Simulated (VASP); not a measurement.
# TiO2 (I4_1/amd) in VASP: a series of runs

Aim: see how the results for TiO2 move with the level of theory and the settings. Levels: PBE+D4, revPBE+D4, r2SCAN. Tasks: relaxation of cell and atoms, single point.

Program: VASP 6.6.1. These are calculated values, not measurements. Logs are shortened: lines on timing, memory, paths and dates and some standing lists are left out, and cuts for length are marked.

**1. The cell of the first run**

The structure is tetragonal, space group I4_1/amd (No. 141). Conventional cell: a = 3.784 Å, b = 3.784 Å, c = 9.515 Å, α = 90.00°, β = 90.00°, γ = 90.00°. Within 2.6 Å of Ti (site symmetry -4m2) lie 6 O at 1.93 to 1.98 Å. O (site symmetry 2mm) has 3 Ti at 1.93 to 1.98 Å and 2 O at 2.47 Å within 2.6 Å.

**2. Relaxation of cell and atoms, PBE+D4**

File INCAR:

```
PREC     = Accurate       # precision mode
ENCUT    = 600            # plane-wave cutoff, eV
EDIFF    = 1E-6           # SCF threshold, eV
ISMEAR   = -1             # smearing method
SIGMA    = 0.05           # smearing width, eV
LREAL    = False          # projectors in reciprocal space
LASPH    = True           # aspherical terms in the spheres
NELM     = 100            # most SCF steps
ALGO     = Normal         # electronic algorithm
ISIF     = 3              # what is computed and relaxed
LWAVE    = False          # write WAVECAR
LCHARG   = False          # write CHGCAR
GGA      = PE             # functional
IVDW     = 13             # dispersion correction
IBRION   = 2              # ionic algorithm
NSW      = 60             # ionic steps
EDIFFG   = -0.01          # ionic threshold
```

File KPOINTS:

```
Automatic mesh
0
Gamma
  10 10 10
```

File POSCAR:

```
TiO2
1.0
   -1.8921000000      1.8921000000      4.7573000000
    1.8921000000     -1.8921000000      4.7573000000
    1.8921000000      1.8921000000     -4.7573000000
Ti O
2 4
Direct
    0.7500000000      0.2500000000      0.5000000000
    0.0000000000      0.0000000000      0.0000000000
    0.7919000000      0.7919000000      0.0000000000
    0.5419000000      0.0419000000      0.5000000000
    0.9581000000      0.4581000000      0.5000000000
    0.2081000000      0.2081000000      0.0000000000
```

Potentials or basis: VASP PAW PBE potentials, release 64 (Ti_sv, O).

Started as:

```sh
$ cat potpaw_PBE.64/Ti_sv/POTCAR potpaw_PBE.64/O/POTCAR > POTCAR
$ mpirun -np 1 vasp_std > vasp.out
```

OUTCAR:

```text
PREC = Accurate
   ENCUT = 600
   EDIFF = 1E-6
   ISMEAR = -1
   LREAL = False
   LASPH = True
   NELM = 100
   ISIF = 3
   GGA = PE
   IVDW = 13
   IBRION = 2
   NSW = 60
   EDIFFG = -0.01

 ion  position               nearest neighbor table
   1  0.750  0.250  0.500-   3 1.93   6 1.93   3 1.93   6 1.93   5 1.98   4 1.98
   2  0.000  0.000  0.000-   4 1.93   5 1.93   4 1.93   5 1.93   3 1.98   6 1.98
   3  0.792  0.792  0.000-   1 1.93   1 1.93   2 1.98
   4  0.542  0.042  0.500-   2 1.93   2 1.93   1 1.98
   5  0.958  0.458  0.500-   2 1.93   2 1.93   1 1.98
   6  0.208  0.208  0.000-   1 1.93   1 1.93   2 1.98

  LATTYP: Found a body centered tetragonal cell.
 ALAT       =     3.7842000000
 C/A-ratio  =     2.5142962846

  Lattice vectors:

 A1 = (  -1.8921000000,   1.8921000000,   4.7573000000)
 A2 = (   1.8921000000,  -1.8921000000,   4.7573000000)
 A3 = (   1.8921000000,   1.8921000000,  -4.7573000000)

Analysis of symmetry for initial positions (statically):
=====================================================================
 Subroutine PRICEL returns:
 Original cell was already a primitive cell.

 Routine SETGRP: Setting up the symmetry group for a
 body centered tetragonal supercell.

 Subroutine GETGRP returns: Found 16 space group operations
 (whereof  8 operations were pure point group operations)
 out of a pool of 16 trial point group operations.

The static configuration has the point symmetry D_2d.
 The point group associated with its full space group is D_4h.

Analysis of symmetry for dynamics (positions and initial velocities):
=====================================================================
 Subroutine PRICEL returns:
 Original cell was already a primitive cell.

 Routine SETGRP: Setting up the symmetry group for a
 body centered tetragonal supercell.

 Subroutine GETGRP returns: Found 16 space group operations
 (whereof  8 operations were pure point group operations)
 out of a pool of 16 trial point group operations.

The dynamic configuration has the point symmetry D_2d.
 The point group associated with its full space group is D_4h.

 Subroutine INISYM returns: Found 16 space group operations
 (whereof  8 operations are pure point group operations),
 and found     1 'primitive' translations

----------------------------------------------------------------------------------------

                                     Primitive cell

  volume of cell :      68.1253

  direct lattice vectors                    reciprocal lattice vectors
    -1.892100000  1.892100000  4.757300000     0.000000000  0.264256646  0.105101633
     1.892100000 -1.892100000  4.757300000     0.264256646  0.000000000  0.105101633
     1.892100000  1.892100000 -4.757300000     0.264256646  0.264256646  0.000000000
[... 79 lines left out ...]
   ions per type =               2   4
   NGX,Y,Z   is equivalent  to a cutoff of  14.62, 14.62, 14.62 a.u.
   NGXF,Y,Z  is equivalent  to a cutoff of  29.24, 29.24, 29.24 a.u.
 SYSTEM =  unknown system
   PREC   = accura    normal or accurate (medium, high low for compatibility)
   ISTART =      0    job   : 0-new  1-cont  2-samecut
   ICHARG =      2    charge: 1-file 2-atom 10-const
   ISPIN  =      1    spin polarized calculation?
   LNONCOLLINEAR =      F non collinear calculations
   LSORBIT =      F    spin-orbit coupling
   LASPH  =      T    aspherical Exc in radial PAW
   ENCUT  =  600.0 eV  44.10 Ry    6.64 a.u.  10.90 10.90 10.90*2*pi/ulx,y,z
   NELM   =    100;   NELMIN=  2; NELMDL= -5     # of ELM steps
   EDIFF  = 0.1E-05   stopping-criterion for ELM
   LREAL  =      F    real-space projection
   EDIFFG = -.1E-01   stopping-criterion for IOM
   NSW    =     60    number of steps for IOM
   IBRION =      2    ionic relax: 0-MD 1-quasi-New 2-CG
   NFREE  =      1    steps in history (QN), initial steepest desc. (CG)
   ISIF   =      3    stress and relaxation
   ISYM   =      2    0-nonsym 1-usesym 2-fastsym
   POTIM  = 0.5000    time-step for ionic-motion
   TEBEG  =    0.0;   TEEND  =   0.0 temperature during run
   PSTRESS=    0.0 pullay stress
   NELECT =      48.0000    total number of electrons
   NUPDOWN=      -1.0000    fix difference up-down
   EMIN   =  10.00;   EMAX   =-10.00  energy-range for DOS
   EFERMI =   0.00;   METHOD = LEGACY
   ISMEAR =    -1;   SIGMA  =   0.05  broadening in eV -4-tet -1-fermi 0-gaus
   EFERMI_NEDOS =   21; number of points for ismear=-14 and -15
   IALGO  =     38    algorithm
   IMIX   =      4    mixing-type and parameters
     AMIX     =   0.40;   BMIX     =  1.00
     AMIX_MAG =   1.60;   BMIX_MAG =  1.00
  volume/ion in A,a.u.               =      11.35        76.62
  Fermi-wavevector in a.u.,A,eV,Ry     =   1.456752  2.752862 28.873289  2.122127
  Thomas-Fermi vector in A             =   2.573634
   LORBIT       =      0    0 simple, 1 ext, 2 COOP (PROOUT), +10 PAW based schemes
   GGA     = PE    functional components
   LHFCALC =     F    Hartree Fock is set to
   AEXX    =    0.0000 exact exchange contribution
   IVDW    =    13    specifies the selected vdW correction
   LEPSILON=     F    determine dielectric tensor
   LRPA    =     F    only Hartree local field effects (RPA)
 conjugate gradient relaxation of ions
 non-spin polarized calculation
  energy-cutoff  :      600.00
  volume of cell :       68.13
 maximum number of plane-waves:      2300
 NGX is ok and might be reduce to    48

--------------------------------------- Ionic step        1  -------------------------------------------

 number of electron      47.9999997 magnetization

 Free energy of the ion-electron system (eV)
  ---------------------------------------------------
  ext. energy  EPLUGINS =         0.00000000
  ---------------------------------------------------
  free energy    TOTEN  =       -53.83472548 eV

  energy without entropy =      -53.83472548  energy(sigma->0) =      -53.83472548

------------------------ aborting loop because EDIFF is reached ----------------------------------------

  DFT-D4 for vdW energy calculation

  Edisp (eV):   -1.13371
[... 343 lines left out ...]
--------------------------------------- Ionic step        9  -------------------------------------------

 number of electron      47.9999998 magnetization

 Free energy of the ion-electron system (eV)
  ---------------------------------------------------
  ext. energy  EPLUGINS =         0.00000000
  ---------------------------------------------------
  free energy    TOTEN  =       -53.85485416 eV

  energy without entropy =      -53.85485416  energy(sigma->0) =      -53.85485416

 E-fermi :   4.3273     XC(G=0): -10.6826

 val. band max:        3.3047212224   @ k =  -0.4000   0.4000   0.0000
 cond. band min:       5.4192988287   @ k =   0.0000   0.0000   0.0000
 fundamental gap:      2.1145776063
 Fermi energy:         4.3272523592

 k-point     1 :       0.0000    0.0000    0.0000
  band No.  band energies     occupation
      1     -53.1137      2.00000
      2     -53.0577      2.00000
      3     -29.5631      2.00000
      4     -29.3335      2.00000
      5     -29.3335      2.00000
      6     -29.2671      2.00000
[... 733 lines left out ...]
     27       6.8047      0.00000
     28       6.9510      0.00000

 [... further k-points ...]

------------------------ aborting loop because EDIFF is reached ----------------------------------------

  DFT-D4 for vdW energy calculation

  Edisp (eV):   -1.11929
[... 29 lines left out ...]
  FREE ENERGIE OF THE ION-ELECTRON SYSTEM (eV)
  ---------------------------------------------------
  free  energy   TOTEN  =       -54.9741394652 eV

  energy  without entropy=      -54.9741394651  energy(sigma->0) =      -54.97413947

 reached required accuracy - stopping structural energy minimisation
```

CONTCAR:

```text
TiO2
   1.00000000000000
    -1.8921391358249648    1.8921391358249648    4.8058708108231585
     1.8921391358249648   -1.8921391358249648    4.8058708108231585
     1.8921391358249648    1.8921391358249648   -4.8058708108231585
  Ti              O
     2     4
Direct
     0.7500000000000000    0.2500000000000000    0.5000000000000000
     0.0000000000000000    0.0000000000000000    0.0000000000000000
     0.7924384325762160    0.7924384325762160    0.0000000000000000
     0.5424384325762160    0.0424384325762159    0.5000000000000000
     0.9575615674237840    0.4575615674237841    0.5000000000000000
     0.2075615674237841    0.2075615674237841    0.0000000000000000

  0.00000000E+00  0.00000000E+00  0.00000000E+00
  0.00000000E+00  0.00000000E+00  0.00000000E+00
  0.00000000E+00  0.00000000E+00  0.00000000E+00
  0.00000000E+00  0.00000000E+00  0.00000000E+00
  0.00000000E+00  0.00000000E+00  0.00000000E+00
  0.00000000E+00  0.00000000E+00  0.00000000E+00
```

Run time: 24 min. Hardware: 1 thread of Intel Xeon Platinum 8488C (Sapphire Rapids), shared host; peak memory 0.5 GiB.

Results:

| Property | Result |
| --- | --- |
| Free energy | -54.9741 eV |
| Relaxed volume | 11.47 Å³/atom |
| Relaxed cell | a = 5.501 Å, b = 5.501 Å, c = 5.501 Å, α = 139.76°, β = 139.76°, γ = 58.22° |
| Space group after relaxing (to 0.1 Å) | I4_1/amd (No. 141) |
| Energy gained by relaxing | 1.0 meV/atom |
| Ionic steps | 9 |
| Pressure after relaxing | 0.1 GPa |
| Band gap on the k mesh | 2.11 eV (least direct gap 2.44 eV) |
| Dispersion energy per atom | -0.187 eV |

Forces in eV/Å, atoms in the order of the input:
```
Ti   0.000  0.000  0.000
Ti   0.000  0.000  0.000
O    0.000  0.000  0.002
O    0.000  0.000  0.002
O    0.000  0.000 -0.002
O    0.000  0.000 -0.002
```

Stress tensor (GPa, compression positive):
```
 0.11  0.00  0.00
 0.00  0.11  0.00
 0.00  0.00 -0.01
```

The path:
```
step  energy change (eV)  largest force (eV/Å)  pressure (GPa)  volume (Å³)
   1              0.0000                0.1039            2.13        68.13
   2              0.0036                0.1542           -2.74        69.62
   3             -0.0051                0.0123           -0.05        68.77
   4             -0.0053                0.0222            0.00        68.75
   5             -0.0053                0.0369            0.10        68.72
   6             -0.0054                0.0314            0.13        68.74
   7             -0.0057                0.0122            0.13        68.79
   8             -0.0054                0.0268            0.10        68.91
   9             -0.0057                0.0024            0.07        68.82
```

Final structure:
```xyz
6
Lattice="-1.8921 1.8921 4.8059 1.8921 -1.8921 4.8059 1.8921 1.8921 -4.8059" Properties=species:S:1:pos:R:3 pbc="T T T"
Ti    0.0000    1.8921    2.4029
Ti    0.0000    0.0000    0.0000
O     0.0000    0.0000    7.6167
O     0.0000    1.8921    0.4079
O     0.0000    1.8921    4.3980
O     0.0000    0.0000    1.9950
```

A k mesh can miss the band edges. Zero-point motion and thermal expansion aren't in these numbers.

**3. Relaxation of cell and atoms, revPBE+D4**

File INCAR:

```
PREC = Accurate ; ENCUT = 600
EDIFF = 1E-7 ; ISMEAR = -1
SIGMA = 0.05 ; LREAL = F
LASPH = T ; NELM = 100
ALGO = Normal ; ISIF = 3
LWAVE = F ; LCHARG = F
GGA = RE ; IVDW = 13
IBRION = 2 ; NSW = 60
EDIFFG = -0.01
```

File KPOINTS:

```
regular mesh
0
Gamma
  10 10 10
```

POSCAR is that of step 2.

Potentials or basis: VASP PAW PBE potentials, release 64 (Ti_sv, O).

Started as:

```sh
$ cat potpaw_PBE.64/Ti_sv/POTCAR potpaw_PBE.64/O/POTCAR > POTCAR
$ mpirun -np 1 vasp_std > vasp.out
```

Run time: 24 min. Hardware: 1 thread of AMD EPYC 7R13 (Zen 3), shared host; peak memory 0.44 GiB.

It converged, with:

```yaml
Free_energy: -53.9741 eV
Relaxed_volume: 11.39 Å³/atom
Relaxed_cell: a = 5.474 Å, b = 5.474 Å, c = 5.474 Å, α = 139.57°, β = 139.57°, γ = 58.51°
Space_group_after_relaxing_to_0.1_Å: I4_1/amd (No. 141)
Energy_gained_by_relaxing: 0.5 meV/atom
Ionic_steps: 4
Pressure_after_relaxing: 0.1 GPa
Band_gap_on_the_k_mesh: 2.13 eV (least direct gap 2.47 eV)
Dispersion_energy_per_atom: -0.375 eV
```

Stress tensor (GPa, compression positive):
```
 0.14  0.00  0.00
 0.00  0.14  0.00
 0.00  0.00 -0.05
```

Step by step:
| step | energy change (eV) | largest force (eV/Å) | pressure (GPa) | volume (Å³) |
| --- | --- | --- | --- | --- |
| 1 | 0.0000 | 0.1452 | 1.07 | 68.13 |
| 2 | 0.0001 | 0.0932 | -1.56 | 68.87 |
| 3 | -0.0029 | 0.0242 | -0.26 | 68.49 |
| 4 | -0.0030 | 0.0003 | 0.08 | 68.36 |

Final structure:
```
Ti O
1.0
    -1.89165    1.89165    4.77568
     1.89165   -1.89165    4.77568
     1.89165    1.89165   -4.77568
Ti O
2 4
Cartesian
  0.0000 1.8917 2.3878
  0.0000 0.0000 0.0000
  0.0000 0.0000 7.5590
  0.0000 1.8917 0.3954
  0.0000 1.8917 4.3803
  1.8917 1.8917 -2.7833
```

Levels at points of the mesh, in eV from the valence-band top:
| k point | band 20 | band 21 | band 22 | band 23 | band 24 | band 25 | band 26 | band 27 | band 28 |
| --- | --- | --- | --- | --- | --- | --- | --- | --- | --- |
| (0.00, 0.00, 0.00) | -0.78 | -0.78 | -0.78 | -0.47 | -0.47 | 2.13 | 2.84 | 3.96 | 3.96 |
| (0.50, 0.00, 0.00) | -1.95 | -1.93 | -0.94 | -0.86 | -0.65 | 3.24 | 3.54 | 3.55 | 3.65 |
| (0.50, 0.50, 0.00) | -2.65 | -2.06 | -2.06 | -0.03 | -0.03 | 3.34 | 3.34 | 3.80 | 3.80 |
| (0.50, 0.50, 0.50) | -1.34 | -1.27 | -1.27 | -0.13 | -0.13 | 2.47 | 2.47 | 3.76 | 3.76 |

Caveat: the PAW data sets were made with another functional, which shifts forces and pressure a little.

**4. Single point, r2SCAN**

This run uses another cell than the first one, of 11.40 Å³/atom.

File POSCAR:

```
TiO2
1.0
   -1.8889684055      1.8889684055      4.7917103733
    1.8889684055     -1.8889684055      4.7917103733
    1.8889684055      1.8889684055     -4.7917103733
Ti O
2 4
Direct
    0.7500000000      0.2500000000      0.5000000000
    0.0000000000      0.0000000000      0.0000000000
    0.7927180424      0.7927180424      0.0000000000
    0.5427180424      0.0427180424      0.5000000000
    0.9572819576      0.4572819576      0.5000000000
    0.2072819576      0.2072819576      0.0000000000
```

File INCAR.step1:

```
SYSTEM = TiO2
PREC = Accurate ; ENCUT = 520
ISMEAR = -1 ; SIGMA = 0.05
LREAL = .False. ; LASPH = .True.
NELM = 80 ; NBANDS = 33
GGA = PE ; ALGO = Normal
EDIFF = 1E-4 ; LWAVE = .True.
LCHARG = .False.
```

File INCAR.step2:

```
SYSTEM = TiO2
PREC = Accurate ; ENCUT = 520
EDIFF = 1E-6 ; ISMEAR = -1
SIGMA = 0.05 ; LREAL = .False.
LASPH = .True. ; NELM = 80
ALGO = Normal ; ISIF = 2
LWAVE = .False. ; LCHARG = .True.
METAGGA = R2SCAN ; LMIXTAU = .True.
LELF = .True. ; LVHAR = .True.
NBANDS = 33 ; ISTART = 1
```

File KPOINTS:

```
Automatic mesh
0
Gamma
  10 10 10
  0 0 0
```

Started as:

```sh
$ cat potpaw_PBE.64/Ti_sv/POTCAR potpaw_PBE.64/O/POTCAR > POTCAR
$ cp INCAR.step1 INCAR
$ mpirun -np 1 vasp_std > vasp.out
$ cp INCAR.step2 INCAR
$ mpirun -np 1 vasp_std > vasp.out
```

Wall time 19 min (1 thread of Intel Xeon Platinum 8559C (Emerald Rapids), shared host); peak memory 0.39 GiB.

The run converged. Its results:

```
Free energy            : -69.8582 eV
Pressure               : 1.2 GPa
Largest force          : 0.027 eV/Å
Band gap on the k mesh : 2.56 eV (least direct gap 2.89 eV)
```

Forces on the atoms (eV/Å):
```
Ti   0.000  0.000  0.000
Ti   0.000  0.000  0.000
O    0.000  0.000 -0.027
O    0.000  0.000 -0.027
O    0.000  0.000  0.027
O    0.000  0.000  0.027
```

Stress tensor (GPa, compression positive):
```
1.28 0.00 0.00
0.00 1.28 0.00
0.00 0.00 1.08
```

Levels at points of the mesh, in eV from the valence-band top:
| k point | band 21 | band 22 | band 23 | band 24 | band 25 | band 26 | band 27 | band 28 |
| --- | --- | --- | --- | --- | --- | --- | --- | --- |
| (0.00, 0.00, 0.00) | -0.79 | -0.79 | -0.46 | -0.46 | 2.56 | 3.28 | 4.47 | 4.47 |
| (0.50, 0.00, 0.00) | -1.95 | -0.95 | -0.87 | -0.67 | 3.69 | 3.96 | 4.01 | 4.06 |
| (0.50, 0.50, 0.00) | -2.07 | -2.07 | -0.04 | -0.04 | 3.75 | 3.75 | 4.21 | 4.21 |
| (0.50, 0.50, 0.50) | -1.29 | -1.29 | -0.11 | -0.11 | 2.91 | 2.91 | 4.23 | 4.23 |

Caveat: the PAW data sets were made with another functional, which shifts forces and pressure a little.

**5. Summary**

| task | level | cell | cutoff (eV) | gap on the mesh (eV) | pressure (GPa) | relaxed volume (Å³/atom) |
| --- | --- | --- | --- | --- | --- | --- |
| relaxation of cell and atoms | PBE+D4 | relaxed from a = 5.458 Å, angles 139.4, 139.4, 58.7°, 6 atoms, atomic positions A | 600 | 2.11 | 0.1 | 11.47 |
| relaxation of cell and atoms | revPBE+D4 | relaxed from a = 5.458 Å, angles 139.4, 139.4, 58.7°, 6 atoms, atomic positions A | 600 | 2.13 | 0.1 | 11.39 |
| single point | r2SCAN | a = 5.486 Å, angles 139.7, 139.7, 58.3°, 6 atoms, atomic positions B | 520 | 2.56 | 1.2 | - |

Alike in all rows: potentials or basis VASP PAW PBE potentials, release 64 (Ti_sv, O); no spin polarisation; k mesh 10 × 10 × 10; smearing fermi-dirac 0.05 eV.

Caveats: the PAW data sets were made with another functional, which shifts forces and pressure a little (at least some runs).

Total energies depend on the potentials used, so only differences within one code and one set of settings carry meaning.
